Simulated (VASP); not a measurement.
# MgO2: relaxation of cell and atoms with PBE

MgO2:

```
Mg O
1.0
    -1.97046    1.97046    2.31228
     1.97046   -1.97046    2.31228
     1.97046    1.97046   -2.31228
Mg O
2 4
Cartesian
  0.0000 0.0000 1.1561
  0.0000 0.0000 3.4684
  2.4607 0.4903 0.0000
  1.4802 0.4903 2.3123
  -0.4903 1.4802 2.3123
  0.4903 1.4802 0.0000
```

```
Program                : VASP 6.6.1
Task                   : relaxation of cell and atoms
Functional             : PBE
Potentials or basis    : VASP PAW PBE potentials, release 64 (Mg, O)
Cutoff                 : 600 eV
k mesh                 : 8 × 8 × 8
Occupations            : gaussian, width 0.02 eV
Spin                   : no spin polarisation
Target pressure        : 130 GPa
Dipole correction      : no
Further INCAR settings : ALGO = Normal; EDIFF = 1e-07; IBRION = 2; EDIFFG = -0.002; NSW = 100; ISIF = 3
```

```json
{
 "Relaxed volume": "5.99 Å³/atom",
 "Relaxed cell": "a = 3.621 Å, b = 3.621 Å, c = 3.621 Å, α = 114.07°, β = 114.07°, γ = 100.61°",
 "Space group after relaxing (to 0.1 Å)": "I4/mcm (No. 140)",
 "Energy change on relaxing (the run minimises the enthalpy)": "-1.0 meV/atom",
 "Ionic steps": "10",
 "Pressure after relaxing": "130.0 GPa",
 "Band gap on the k mesh": "3.92 eV (least direct gap 4.95 eV)"
}
```

The path:
| step | energy change (eV) | largest force (eV/Å) | pressure (GPa) | volume (Å³) |
| --- | --- | --- | --- | --- |
| 1 | 0.0000 | 0.2355 | 130.33 | 35.91 |
| 2 | -0.0412 | 0.6341 | 128.30 | 35.98 |
| 3 | -0.0143 | 0.0040 | 129.78 | 35.93 |
| 4 | -0.0141 | 0.0085 | 129.79 | 35.93 |
| 5 | 0.0143 | 0.0009 | 130.44 | 35.89 |
| 6 | 0.0010 | 0.0035 | 130.13 | 35.91 |
| 7 | -0.0091 | 0.0075 | 129.94 | 35.92 |
| 8 | -0.0054 | 0.0034 | 130.01 | 35.92 |
| 9 | -0.0068 | 0.0052 | 130.00 | 35.92 |
| 10 | -0.0060 | 0.0000 | 130.00 | 35.92 |

Final structure:
```cif
data_structure
_symmetry_space_group_name_H-M 'P 1'
_symmetry_Int_Tables_number 1
_cell_length_a 3.6213
_cell_length_b 3.6213
_cell_length_c 3.6213
_cell_angle_alpha 114.074
_cell_angle_beta 114.074
_cell_angle_gamma 100.612
_cell_volume 35.92
loop_
_atom_site_label
_atom_site_type_symbol
_atom_site_fract_x
_atom_site_fract_y
_atom_site_fract_z
_atom_site_occupancy
Mg1 Mg 0.25000 0.25000 0.00000 1
Mg2 Mg 0.75000 0.75000 0.00000 1
O1 O 0.12496 0.62496 0.74991 1
O2 O 0.62496 0.87504 0.50000 1
O3 O 0.87504 0.37504 0.25009 1
O4 O 0.37504 0.12496 0.50000 1
```

Levels at points of the mesh, in eV from the valence-band top:
```
           k point  band 11  band 12  band 13  band 14  band 15  band 16  band 17  band 18
(0.00, 0.00, 0.00)    -4.80    -4.11    -4.11    -0.58     5.40     5.40     8.94    11.95
(0.50, 0.00, 0.00)    -2.99    -2.99    -2.49    -2.49     4.01     4.01    11.63    11.63
(0.50, 0.50, 0.00)    -4.47    -3.02    -2.75    -1.69     4.64     5.08    11.07    11.29
(0.50, 0.50, 0.50)    -4.24    -1.73    -1.73     0.00     5.16     5.16    12.61    13.26
```

Run time: 4.3 min on 1 thread of Intel Xeon 8481C (shared host), peak memory 0.2 GiB.

Caveat: the cell is relaxed towards a set pressure, so the run minimises the enthalpy, not the energy. A k mesh can miss the band edges.
